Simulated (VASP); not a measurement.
Write the native input for VASP 6.6.1 that does the following.

* Task: single point
* Functional: PBE
* Dispersion: D3(BJ)
* Potentials or basis: VASP PAW PBE potentials, release 64 (Se, In_d)
* Cutoff: 520 eV
* k mesh: 9 × 9 × 1
* Occupations: gaussian, width 0.05 eV
* Spin: no spin polarisation
* Dipole correction: yes
* Further INCAR settings: ALGO = Normal; EDIFF = 1e-06; NBANDS = 48

The structure of InSe lies in POSCAR:

```
InSe
1.0
    4.0266103962      0.0000000000      0.0000000000
   -2.0133051981      3.4871468942      0.0000000000
    0.0000000000      0.0000000000     28.2707105020
Se In
4 4
Direct
    0.0000000000      0.0000000000      0.1591753415
    0.0000000000      0.0000000000      0.3496677330
    0.2222222222      0.1111111111      0.4808989590
    0.2222222222      0.1111111111      0.6713913504
    0.6666666667      0.3333333333      0.2049979890
    0.6666666667      0.3333333333      0.3038451602
   -0.4444444444     -0.2222222222      0.5267216065
   -0.4444444444     -0.2222222222      0.6255687776
```

This cell differs from its parent crystal: layers slid over each other.

These files were run (other wordings do the same):

INCAR

```
PREC = Accurate ; ENCUT = 520
EDIFF = 1E-6 ; ISMEAR = 0
SIGMA = 0.05 ; LREAL = F
LASPH = T ; NELM = 100
ALGO = Normal ; ISIF = 2
LWAVE = F ; LCHARG = F
LDIPOL = T ; IDIPOL = 3
DIPOL = 0.5 0.5 0.415 ; GGA = PE
IVDW = 12 ; NBANDS = 48
```

KPOINTS

```
regular mesh
0
Gamma
  9 9 1
```

Potentials or basis: VASP PAW PBE potentials, release 64 (Se, In_d).

The run is started by

```console
$ cat potpaw_PBE.64/Se/POTCAR potpaw_PBE.64/In_d/POTCAR > POTCAR
$ mpirun -np 1 vasp_std > vasp.out
```

It gave:

* Largest force: 0.042 eV/Å
* Band gap on the k mesh: 1.22 eV (least direct gap 1.26 eV)
* Dispersion energy per atom: -0.246 eV

Caveat: the cell differs from its parent crystal (layers slid over each other); spin-orbit coupling is left out, which moves the levels of the heavy elements.

Run time: 12 min on 1 thread of Intel Xeon 8481C, on a shared host, peak memory 0.66 GiB.
